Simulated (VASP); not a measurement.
# Sr5I2 (P4/mmm) in VASP: notebook

The runs below take Sr5I2 through single point, with PBE.

Everything below comes from runs of VASP 6.6.1. Logs are shortened: lines on timing, memory, paths and dates and some standing lists are left out, and cuts for length are marked.

## 1. The cell of the first run

It takes space group P4/mmm (No. 123, tetragonal). Conventional cell: a = 6.105 Å, b = 6.105 Å, c = 7.550 Å, α = 90.00°, β = 90.00°, γ = 90.00°. Within 4.0 Å of Sr (site symmetry 2mm) lie 2 I at 3.06 Å and 4 Sr at 3.56 to 3.90 Å. Within 2.7 Å of Sr (site symmetry 4/mmm) lie 2 I at 2.06 Å. Within 2.7 Å of I (site symmetry 4mm) lie 1 Sr at 2.06 Å.

The cell was generated, and may not be a known phase.

## 2. Single point, PBE

INCAR

```
SYSTEM = Sr5I2
PREC = Accurate ; ENCUT = 520
EDIFF = 1E-6 ; ISMEAR = 0
SIGMA = 0.1 ; LREAL = .FALSE.
LASPH = .TRUE. ; NELM = 100
ALGO = Fast ; ISIF = 2
LWAVE = .FALSE. ; LCHARG = .TRUE.
GGA = PE ; LELF = .TRUE.
LVHAR = .TRUE. ; NBANDS = 41
```

KPOINTS

```
Automatic mesh
0
G
  4 4 2
  0 0 0
```

POSCAR

```
Sr5I2
1.0
    6.1046721300      0.0000000000      0.0000000000
    0.0000000000      6.1046721300      0.0000000000
    0.0000000000      0.0000000000      7.5497236800
Sr I
5 2
Direct
    0.0000000000      0.5000000000      0.2585960400
    0.5000000000      0.0000000000      0.7414039600
    0.0000000000      0.5000000000      0.7414039600
    0.5000000000      0.0000000000      0.2585960400
    0.5000000000      0.5000000000      0.5000000000
    0.5000000000      0.5000000000      0.7723350100
    0.5000000000      0.5000000000      0.2276649900
```

Potentials or basis: VASP PAW PBE potentials, release 64 (Sr_sv, I).

On the command line:

```console
$ cat potpaw_PBE.64/Sr_sv/POTCAR potpaw_PBE.64/I/POTCAR > POTCAR
$ mpirun -np 1 vasp_std > vasp.out
```

OUTCAR:

```text
SYSTEM = Sr5I2
   PREC = Accurate
   ENCUT = 520
   EDIFF = 1E-6
   ISMEAR = 0
   LREAL = .FALSE.
   LASPH = .TRUE.
   NELM = 100
   ISIF = 2
   GGA = PE

 ion  position               nearest neighbor table
   1  0.000  0.500  0.259-   7 3.06   7 3.06   5 3.56   5 3.56   3 3.65   3 3.90   4 4.32   4 4.32
                             4 4.32   4 4.32
   2  0.500  0.000  0.741-   6 3.06   6 3.06   5 3.56   5 3.56   4 3.65   4 3.90   3 4.32   3 4.32
                             3 4.32   3 4.32
   3  0.000  0.500  0.741-   6 3.06   6 3.06   5 3.56   5 3.56   1 3.65   1 3.90   2 4.32   2 4.32
                             2 4.32   2 4.32
   4  0.500  0.000  0.259-   7 3.06   7 3.06   5 3.56   5 3.56   2 3.65   2 3.90   1 4.32   1 4.32
                             1 4.32   1 4.32
   5  0.500  0.500  0.500-   6 2.06   7 2.06   3 3.56   4 3.56   1 3.56   2 3.56   2 3.56   4 3.56
                             1 3.56   3 3.56
   6  0.500  0.500  0.772-   5 2.06   3 3.06   2 3.06   2 3.06   3 3.06   7 3.44
   7  0.500  0.500  0.228-   5 2.06   4 3.06   1 3.06   4 3.06   1 3.06   6 3.44

 -----------------------------------------------------------------------------
|                                                                             |
|           W    W    AA    RRRRR   N    N  II  N    N   GGGG   !!!           |
|           W    W   A  A   R    R  NN   N  II  NN   N  G    G  !!!           |
|           W    W  A    A  R    R  N N  N  II  N N  N  G       !!!           |
|           W WW W  AAAAAA  RRRRR   N  N N  II  N  N N  G  GGG   !            |
|           WW  WW  A    A  R   R   N   NN  II  N   NN  G    G                |
|           W    W  A    A  R    R  N    N  II  N    N   GGGG   !!!           |
|                                                                             |
|     The distance between some ions is very small. Please check the          |
|     nearest-neighbor list in the OUTCAR file.                               |
|     I HOPE YOU KNOW WHAT YOU ARE DOING!                                     |
|                                                                             |
 -----------------------------------------------------------------------------

  LATTYP: Found a simple tetragonal cell.
 ALAT       =     6.1046721300
 C/A-ratio  =     1.2367123933

  Lattice vectors:

 A1 = (   6.1046721300,   0.0000000000,   0.0000000000)
 A2 = (   0.0000000000,   6.1046721300,   0.0000000000)
 A3 = (   0.0000000000,   0.0000000000,   7.5497236800)

Analysis of symmetry for initial positions (statically):
=====================================================================
 Subroutine PRICEL returns:
 Original cell was already a primitive cell.

 Routine SETGRP: Setting up the symmetry group for a
 simple tetragonal supercell.

 Subroutine GETGRP returns: Found 16 space group operations
 (whereof 16 operations were pure point group operations)
 out of a pool of 16 trial point group operations.

The static configuration has the point symmetry D_4h.

Analysis of symmetry for dynamics (positions and initial velocities):
=====================================================================
 Subroutine PRICEL returns:
 Original cell was already a primitive cell.

 Routine SETGRP: Setting up the symmetry group for a
 simple tetragonal supercell.

 Subroutine GETGRP returns: Found 16 space group operations
 (whereof 16 operations were pure point group operations)
 out of a pool of 16 trial point group operations.

The dynamic configuration has the point symmetry D_4h.

 Subroutine INISYM returns: Found 16 space group operations
 (whereof 16 operations are pure point group operations),
 and found     1 'primitive' translations

----------------------------------------------------------------------------------------

                                     Primitive cell

  volume of cell :     281.3557

  direct lattice vectors                    reciprocal lattice vectors
     6.104672130  0.000000000  0.000000000     0.163808961  0.000000000  0.000000000
     0.000000000  6.104672130  0.000000000     0.000000000  0.163808961  0.000000000
     0.000000000  0.000000000  7.549723680     0.000000000  0.000000000  0.132455179

  length of vectors
     6.104672130  6.104672130  7.549723680     0.163808961  0.163808961  0.132455179

  position of ions in fractional coordinates (direct lattice)
     0.000000000  0.500000000  0.258596040
     0.500000000  0.000000000  0.741403960
     0.000000000  0.500000000  0.741403960
     0.500000000  0.000000000  0.258596040
     0.500000000  0.500000000  0.500000000
     0.500000000  0.500000000  0.772335010
     0.500000000  0.500000000  0.227664990

  ion indices of the primitive-cell ions
   primitive index   ion index
                 1           1
                 2           2
                 3           3
                 4           4
                 5           5
                 6           6
                 7           7

----------------------------------------------------------------------------------------

 KPOINTS: Automatic mesh

Automatic generation of k-mesh.
 Grid dimensions read from file:
 generate k-points for:    4    4    2

 Generating k-lattice:

  Cartesian coordinates                     Fractional coordinates (reciprocal lattice)
     0.040952240  0.000000000  0.000000000     0.250000000  0.000000000  0.000000000
     0.000000000  0.040952240  0.000000000     0.000000000  0.250000000  0.000000000
     0.000000000  0.000000000  0.066227589     0.000000000  0.000000000  0.500000000

  Length of vectors
     0.040952240  0.040952240  0.066227589

  Shift w.r.t. Gamma in fractional coordinates (k-lattice)
     0.000000000  0.000000000  0.000000000

 Subroutine IBZKPT returns following result:
 ===========================================

 Found     12 irreducible k-points:

 Following reciprocal coordinates:
            Coordinates               Weight
  0.000000  0.000000  0.000000      1.000000
  0.250000  0.000000  0.000000      4.000000
  0.500000  0.000000  0.000000      2.000000
  0.250000  0.250000  0.000000      4.000000
  0.500000  0.250000  0.000000      4.000000
  0.500000  0.500000  0.000000      1.000000
  0.000000  0.000000  0.500000      1.000000
  0.250000  0.000000  0.500000      4.000000
  0.500000  0.000000  0.500000      2.000000
  0.250000  0.250000  0.500000      4.000000
  0.500000  0.250000  0.500000      4.000000
  0.500000  0.500000  0.500000      1.000000
   k-points           NKPTS =     12   k-points in BZ     NKDIM =     12   number of bands    NBANDS=     41
   number of dos      NEDOS =    301   number of ions     NIONS =      7
   total plane-waves  NPLWV = 129024
   dimension x,y,z NGX =    48 NGY =   48 NGZ =   56
   dimension x,y,z NGXF=    96 NGYF=   96 NGZF=  112
   ions per type =               5   2
   NGX,Y,Z   is equivalent  to a cutoff of  13.07, 13.07, 12.33 a.u.
   NGXF,Y,Z  is equivalent  to a cutoff of  26.14, 26.14, 24.66 a.u.
 SYSTEM =  Sr5I2
   PREC   = accura    normal or accurate (medium, high low for compatibility)
   ISTART =      0    job   : 0-new  1-cont  2-samecut
   ICHARG =      2    charge: 1-file 2-atom 10-const
   ISPIN  =      1    spin polarized calculation?
   LNONCOLLINEAR =      F non collinear calculations
   LSORBIT =      F    spin-orbit coupling
   LASPH  =      T    aspherical Exc in radial PAW
   ENCUT  =  520.0 eV  38.22 Ry    6.18 a.u.  11.35 11.35 14.04*2*pi/ulx,y,z
   NELM   =    100;   NELMIN=  2; NELMDL= -5     # of ELM steps
   EDIFF  = 0.1E-05   stopping-criterion for ELM
   LREAL  =      F    real-space projection
   EDIFFG = 0.1E-04   stopping-criterion for IOM
   NSW    =      0    number of steps for IOM
   IBRION =     -1    ionic relax: 0-MD 1-quasi-New 2-CG
   NFREE  =      0    steps in history (QN), initial steepest desc. (CG)
   ISIF   =      2    stress and relaxation
   ISYM   =      2    0-nonsym 1-usesym 2-fastsym
   POTIM  = 0.5000    time-step for ionic-motion
   TEBEG  =    0.0;   TEEND  =   0.0 temperature during run
   PSTRESS=    0.0 pullay stress
   NELECT =      64.0000    total number of electrons
   NUPDOWN=      -1.0000    fix difference up-down
   EMIN   =  10.00;   EMAX   =-10.00  energy-range for DOS
   EFERMI =   0.00;   METHOD = LEGACY
   ISMEAR =     0;   SIGMA  =   0.10  broadening in eV -4-tet -1-fermi 0-gaus
   EFERMI_NEDOS =   21; number of points for ismear=-14 and -15
   IALGO  =     68    algorithm
   IMIX   =      4    mixing-type and parameters
     AMIX     =   0.40;   BMIX     =  1.00
     AMIX_MAG =   1.60;   BMIX_MAG =  1.00
  volume/ion in A,a.u.               =      40.19       271.24
  Fermi-wavevector in a.u.,A,eV,Ry     =   0.999347  1.888492 13.588058  0.998694
  Thomas-Fermi vector in A             =   2.131631
   LORBIT       =      0    0 simple, 1 ext, 2 COOP (PROOUT), +10 PAW based schemes
   GGA     = PE    functional components
   LHFCALC =     F    Hartree Fock is set to
   AEXX    =    0.0000 exact exchange contribution
   IVDW    =     0    specifies the selected vdW correction
   LEPSILON=     F    determine dielectric tensor
   LRPA    =     F    only Hartree local field effects (RPA)
 non-spin polarized calculation
 RMM-DIIS sequential band-by-band and
 Gauss-broadening in eV      SIGMA  =   0.10
  energy-cutoff  :      520.00
  volume of cell :      281.36
 maximum number of plane-waves:      7612
 NGX is ok and might be reduce to    48

 number of electron      63.9999997 magnetization

 Free energy of the ion-electron system (eV)
  ---------------------------------------------------
  ext. energy  EPLUGINS =         0.00000000
  ---------------------------------------------------
  free energy    TOTEN  =         5.36790835 eV

  energy without entropy =        5.44997170  energy(sigma->0) =        5.40894002

 E-fermi :   3.5473     XC(G=0):  -8.0996

 val. band max:        3.5403980559   @ k =   0.2500   0.0000   0.5000
 cond. band min:       3.5511868061   @ k =   0.5000   0.2500   0.0000
 fundamental gap:      0.0107887502
 Fermi energy:         3.5473071562

 k-point     1 :       0.0000    0.0000    0.0000
  band No.  band energies     occupation
      1     -32.9054      2.00000
      2     -32.8697      2.00000
      3     -32.8552      2.00000
      4     -32.8444      2.00000
      5     -32.6881      2.00000
      6     -19.1453      2.00000
[... 33 lines left out ...]
     40       5.2021      0.00000
     41       5.6395      0.00000

 k-point     2 :       0.2500    0.0000    0.0000
  band No.  band energies     occupation
      1     -32.8983      2.00000
      2     -32.8715      2.00000
      3     -32.8536      2.00000
      4     -32.8459      2.00000
      5     -32.6938      2.00000
      6     -19.1611      2.00000
[... 33 lines left out ...]
     40       5.2310      0.00000
     41       5.5848      0.00000

 k-point     3 :       0.5000    0.0000    0.0000
  band No.  band energies     occupation
      1     -32.8888      2.00000
      2     -32.8752      2.00000
      3     -32.8498      2.00000
      4     -32.8497      2.00000
      5     -32.6998      2.00000
      6     -19.1767      2.00000
[... 33 lines left out ...]
     40       5.2483      0.00000
     41       5.4680      0.00000

 k-point     4 :       0.2500    0.2500    0.0000
  band No.  band energies     occupation
      1     -32.8914      2.00000
      2     -32.8725      2.00000
      3     -32.8524      2.00000
      4     -32.8470      2.00000
      5     -32.7001      2.00000
      6     -19.1769      2.00000
[... 297 lines left out ...]
     40       5.2567      0.00000
     41       5.7966      0.00000

 k-point    11 :       0.5000    0.2500    0.5000
  band No.  band energies     occupation
      1     -32.8749      2.00000
      2     -32.8675      2.00000
      3     -32.8575      2.00000
      4     -32.8574      2.00000
      5     -32.7064      2.00000
      6     -19.2008      2.00000
[... 33 lines left out ...]
     40       5.8140      0.00000
     41       5.8800      0.00000

 k-point    12 :       0.5000    0.5000    0.5000
  band No.  band energies     occupation
      1     -32.8675      2.00000
      2     -32.8675      2.00000
      3     -32.8574      2.00000
      4     -32.8574      2.00000
      5     -32.7141      2.00000
      6     -19.2169      2.00000
[... 33 lines left out ...]
     40       5.6390      0.00000
     41       6.3009      0.00000

------------------------ aborting loop because EDIFF is reached ----------------------------------------

  FORCE on cell =-STRESS in cart. coord.  units (eV):
  Direction    XX          YY          ZZ          XY          YZ          ZX
  --------------------------------------------------------------------------------------
  -------------------------------------------------------------------------------------
  Total       12.6660215     12.6660215    106.7516800      0.0000000      0.0000000      0.0000000
  in kB       72.1265332     72.1265332    607.8963789      0.0000000      0.0000000      0.0000000
  external PRESSURE =     250.7164817 kB  Pullay stress =       0.0000000 kB

 VOLUME and BASIS-vectors are now :
 -----------------------------------------------------------------------------
  energy-cutoff  :      520.00
  volume of cell :      281.36
      direct lattice vectors                 reciprocal lattice vectors
     6.104672130  0.000000000  0.000000000     0.163808961  0.000000000  0.000000000
     0.000000000  6.104672130  0.000000000     0.000000000  0.163808961  0.000000000
     0.000000000  0.000000000  7.549723680     0.000000000  0.000000000  0.132455179

 POSITION                                       TOTAL-FORCE (eV/Angst)
 -----------------------------------------------------------------------------------
      0.00000      3.05234      1.95233        -0.000000     -0.000000     -0.379125
      3.05234      0.00000      5.59740        -0.000000     -0.000000      0.379125
      0.00000      3.05234      5.59740         0.000000     -0.000000      0.379125
      3.05234      0.00000      1.95233         0.000000     -0.000000     -0.379125
      3.05234      3.05234      3.77486         0.000000     -0.000000     -0.000000
      3.05234      3.05234      5.83092        -0.000000      0.000000     23.468231
      3.05234      3.05234      1.71881         0.000000      0.000000    -23.468231
 -----------------------------------------------------------------------------------
    total drift:                                0.000000      0.000000     -0.000000

  FREE ENERGIE OF THE ION-ELECTRON SYSTEM (eV)
  ---------------------------------------------------
  free  energy   TOTEN  =         5.3679083462 eV

  energy  without entropy=        5.4499716995  energy(sigma->0) =        5.40894002
```

It took 11 min on 1 thread of Oxide Virtual Turin-like, shared host; peak memory 0.36 GiB.

What came out:

* Free energy: 5.3679 eV
* Pressure: 25.1 GPa
* Largest force: 23.468 eV/Å
* Band gap on the k mesh: zero (bands 32 and 33 overlap by 0.11 eV)

Forces in eV/Å, atoms in the order of the input:
```
Sr    0.000   0.000  -0.379
Sr    0.000   0.000   0.379
Sr    0.000   0.000   0.379
Sr    0.000   0.000  -0.379
Sr    0.000   0.000   0.000
I     0.000   0.000  23.468
I     0.000   0.000 -23.468
```

Levels at points of the mesh, in eV from the Fermi level:
```csv
k point,band 28,band 29,band 30,band 31,band 32,band 33,band 34,band 35,band 36,band 37
"(0.00, 0.00, 0.00)",-2.67,-0.73,-0.64,-0.26,-0.10,0.21,0.21,0.56,0.64,0.92
"(0.50, 0.00, 0.00)",-1.78,-1.18,-0.39,-0.04,0.03,0.07,0.59,0.87,1.11,1.26
"(0.50, 0.50, 0.00)",-0.87,-0.80,-0.53,-0.53,-0.21,0.04,0.73,1.22,1.22,1.82
"(0.00, 0.00, 0.50)",-2.77,-2.25,-1.25,-0.53,-0.08,-0.08,-0.05,0.15,0.75,0.94
"(0.50, 0.00, 0.50)",-2.71,-1.50,-0.81,-0.67,-0.27,0.10,0.30,0.55,0.57,1.22
"(0.50, 0.50, 0.50)",-2.64,-0.81,-0.75,-0.28,-0.06,-0.06,0.27,0.27,0.91,1.87
```

Caveat: the k points lie up to 0.42 Å⁻¹ apart; spin-orbit coupling is left out, which moves the levels of the heavy elements; forces of over 1 eV/Å act on the atoms, so gaps and moduli don't describe the material at rest.

## 3. Single point, PBE

This run uses another cell than the first one, of 65.63 Å³/atom.

INCAR

```
PREC     = Accurate       # precision mode
ENCUT    = 520            # plane-wave cutoff, eV
EDIFF    = 1E-7           # SCF threshold, eV
ISMEAR   = 0              # smearing method
SIGMA    = 0.1            # smearing width, eV
LREAL    = F              # projectors in reciprocal space
LASPH    = T              # aspherical terms in the spheres
NELM     = 80             # most SCF steps
ALGO     = Fast           # electronic algorithm
ISIF     = 2              # what is computed and relaxed
LWAVE    = F              # write WAVECAR
LCHARG   = F              # write CHGCAR
GGA      = PE             # functional
NBANDS   = 41             # bands
```

KPOINTS

```
Automatic mesh
0
Gamma
  4 4 2
```

POSCAR

```
Sr5I2
1.0
    5.4634598192      0.0000000000      0.0000000000
    0.0000000000      5.4634598192      0.0000000000
    0.0000000000      0.0000000000     15.3919062609
Sr I
5 2
Direct
    0.0000000000      0.5000000000      0.2784386949
    0.5000000000      0.0000000000      0.7215613051
    0.0000000000      0.5000000000      0.7215613051
    0.5000000000      0.0000000000      0.2784386949
    0.5000000000      0.5000000000      0.5000000000
    0.5000000000      0.5000000000      0.8626578306
    0.5000000000      0.5000000000      0.1373421694
```

Potentials or basis: VASP PAW PBE potentials, release 64 (Sr_sv, I).

On the command line:

```console
$ cat potpaw_PBE.64/Sr_sv/POTCAR potpaw_PBE.64/I/POTCAR > POTCAR
$ mpirun -np 1 vasp_std > vasp.out
```

Run time: 21 min. Hardware: 1 thread of Oxide Virtual Turin-like, shared host; peak memory 0.56 GiB.

It converged, with:

| Item | Value |
| --- | --- |
| Free energy | -13.8722 eV |
| Pressure | 0.1 GPa |
| Largest force | 0.016 eV/Å |
| Band gap on the k mesh | zero (bands 32 and 33 overlap by 0.33 eV) |

Forces in eV/Å, atoms in the order of the input:
```
Sr   0.000  0.000  0.008
Sr   0.000  0.000 -0.008
Sr   0.000  0.000 -0.008
Sr   0.000  0.000  0.008
Sr   0.000  0.000  0.000
I    0.000  0.000  0.016
I    0.000  0.000 -0.016
```

Stress tensor (GPa, compression positive):
```
0.03 0.00 0.00
0.00 0.03 0.00
0.00 0.00 0.28
```

Levels at points of the mesh, in eV from the Fermi level:
```tsv
k point	band 29	band 30	band 31	band 32	band 33	band 34	band 35	band 36
(0.00, 0.00, 0.00)	-2.60	-1.81	-0.93	-0.01	0.03	0.55	0.57	0.66
(0.50, 0.00, 0.00)	-1.66	-1.10	-0.81	-0.50	0.34	0.53	0.66	1.11
(0.50, 0.50, 0.00)	-0.88	-0.32	-0.32	-0.21	-0.21	-0.12	0.07	0.16
(0.00, 0.00, 0.50)	-2.48	-1.96	-0.90	-0.11	0.23	0.55	0.57	0.66
(0.50, 0.00, 0.50)	-1.61	-1.09	-0.83	-0.61	0.35	0.61	0.65	1.11
(0.50, 0.50, 0.50)	-0.88	-0.29	-0.29	-0.25	-0.25	-0.12	0.06	0.16
```

Caveat: spin-orbit coupling is left out, which moves the levels of the heavy elements.

The gap in the log of VASP goes by the Fermi energy; the results here count the filled bands.